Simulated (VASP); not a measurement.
A run of VASP 6.6.1 is set up as follows.

File INCAR:

```
SYSTEM = SnO
  ALGO = Normal
  DIPOL = 0.5 0.5 0.500
  EDIFF = 1E-6
  ENCUT = 520
  GGA = PE
  IDIPOL = 3
  ISIF = 2
  ISMEAR = 0
  IVDW = 12
  LASPH = .True.
  LCHARG = .False.
  LDIPOL = .True.
  LREAL = .False.
  LWAVE = .False.
  NBANDS = 28
  NELM = 60
  PREC = Accurate
  SIGMA = 0.02
```

The input KPOINTS:

```
k-points
0
Gamma
  6 6 1
  0 0 0
```

The input POSCAR:

```
SnO
1.0
    3.8358045200      0.0000000000      0.0000000000
   -0.0006124536      3.8358044711      0.0000000000
    0.0000000000      0.0000000000     30.6342787095
Sn O
2 2
Direct
    0.9999079140      0.9999079140      0.4621806118
    0.4999188331      0.4999188331      0.5378193882
    0.9999757505      0.4999803425      0.5000003003
    0.4999803425      0.9999757505      0.5000003003
```

Potentials or basis: VASP PAW PBE potentials, release 64 (Sn_d, O).

Run with:

```sh
$ cat potpaw_PBE.64/Sn_d/POTCAR potpaw_PBE.64/O/POTCAR > POTCAR
$ mpirun -np 1 vasp_std > vasp.out
```

Question: Predict the dispersion energy per atom.

Answer: -0.136 eV.

Question: Predict the band gap on the k mesh.

Answer: 2.97 eV (least direct gap 3.01 eV).

Forces on the atoms (eV/Å):
```
Sn   0.001  0.001 -0.420
Sn   0.001  0.001  0.420
O   -0.001 -0.001  0.000
O   -0.001 -0.001  0.000
```

Caveat: the cell differs from its parent crystal (a layer taken out of the bulk); spin-orbit coupling is left out, which moves the levels of the heavy elements.

Time and hardware: the PBE+D3(BJ) single point behind this (4 atoms in its input) took 2.4 min on one MPI rank of AMD EPYC 9R45 (Zen 5). The host was shared with other jobs, which can slow a run.
